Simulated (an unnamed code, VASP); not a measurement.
Hf: VASP beside the unnamed code

```xyz
4
Lattice="3.3155 0.0000 0.0000 -1.6578 2.8713 0.0000 0.0000 0.0000 10.5998" Properties=species:S:1:pos:R:3 pbc="T T T"
Hf   -1.6578    2.8713    0.0000
Hf   -1.6578    2.8713    5.2999
Hf    0.0000    1.9142    2.6499
Hf    1.6578    0.9571    7.9498
```

Alike in both runs: task single point; functional r2SCAN; k mesh 13 × 13 × 4; occupations fermi-dirac, width 0.1 eV; no spin polarisation.

|  | VASP | unnamed code |
| --- | --- | --- |
| version | VASP 6.6.1 | unnamed code |
| potentials or method | VASP PAW PBE potentials, release 64 (Hf_pv) | plane waves (500 eV) with PAW, scalar-relativistic |
| plane-wave cutoff (eV) | 520 | 500 |
| valence electrons in the cell | 40 | 104 |

The unnamed code gave:

- pressure (GPa): -10.3
- traceless stress, the component that is largest in VASP (GPa): 0.32

Question: Estimate VASP's values.

Answer: Pressure (GPa): -10.9; traceless stress, the component that is largest in VASP (GPa): 0.31.

VASP's potentials were made for PBE, not for r2SCAN. VASP's potentials hold 40 valence electrons a cell and the unnamed code's 104, so a difference there can come from the potentials and not from the codes.

Spin-orbit coupling is off throughout.

Time and hardware:

|  | VASP | unnamed code |
| --- | --- | --- |
| wall time | not given | 71 s |
| run on | 1 core | 1 thread |
| processor | Intel Xeon Platinum 8375C (Ice Lake) | Intel Xeon Platinum 8259CL (Skylake/Cascade Lake) |
| launch command | `mpirun -np 1 vasp_std > vasp.out` | `dft run input.yaml --threads 1 --pin off --max-ram 3584MiB --backend cpu --events-out ev --progress --plain --runs-dir out` |

Each run was timed once on a host shared with other jobs, which can slow it. A time includes anything else that the run computed. The unnamed code was a development build.
